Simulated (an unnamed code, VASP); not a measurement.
RbCl in VASP and in the unnamed code

INCAR

```
SYSTEM = RbCl
PREC = Accurate
ENCUT = 500
EDIFF = 1E-6
ISMEAR = -1
SIGMA = 0.02
LREAL = .False.
LASPH = .True.
NELM = 120
ALGO = Normal
ISIF = 2
LWAVE = .False.
LCHARG = .True.
GGA = PS
LELF = .True.
LVHAR = .True.
NBANDS = 15
GGA_COMPAT = .False.
```

KPOINTS

```
Automatic mesh
0
Gamma
  8 8 8
  0 0 0
```

Contents of POSCAR:

```
RbCl
1.0
    0.0000000000      3.3306199367      3.3306199367
    3.3306199367      0.0000000000      3.3306199367
    3.3306199367      3.3306199367      0.0000000000
Rb Cl
1 1
Direct
    0.0000000000      0.0000000000      0.0000000000
    0.5000000000      0.5000000000      0.5000000000
```

Input for the unnamed code:

```yaml
crystal:
  lattice:
    - [0.0, 3.3306199367, 3.3306199367]
    - [3.3306199367, 0.0, 3.3306199367]
    - [3.3306199367, 3.3306199367, 0.0]
  atoms:
    - { symbol: Rb, position: [0.0, 0.0, 0.0] }
    - { symbol: Cl, position: [0.5, 0.5, 0.5] }
kpoints:
  mp_grid: { grid: [8, 8, 8] }
scf:
  occupations: { method: fermi_dirac, width: 0.02 }
hamiltonian:
  xc: pbesol
  pseudopotentials: { kind: all_electron, lapw: { basis_error: 0.001 } }
output:
  forces: true
  stress: true
  eigenvalues: true
```

Change from the starting cell: volume scaled by 1.02.

Alike in both runs: task single point; functional PBEsol; k mesh 8 × 8 × 8; occupations fermi-dirac, width 0.02 eV; no spin polarisation.

|  | VASP | unnamed code |
| --- | --- | --- |
| version | VASP 6.6.1 | unnamed code |
| potentials or method | VASP PAW PBE potentials, release 64 (Rb_sv, Cl), cutoff 500 eV | all-electron LAPW, scalar-relativistic |

```csv
,VASP,unnamed code,unnamed code less VASP
gap on the k mesh at the Fermi level (eV),4.74,4.74,+0.003
pressure (GPa),-0.8,-0.8,0.00
```

VASP's potentials were made for PBE, not for PBEsol. The unnamed code ran all-electron here, and VASP with PAW potentials.

How long it took:

- unnamed code: 2.6 s of wall time on 1 thread of an Intel Xeon Platinum 8581C (Emerald Rapids), started by `dft run input.yaml --threads 1 --pin off --max-ram 2048MiB --backend cpu --events-out ev --progress --plain --runs-dir out`.

Each run was timed once on a shared host, so it is rough. A run may also have computed things that aren't shown. The unnamed code was a development build.
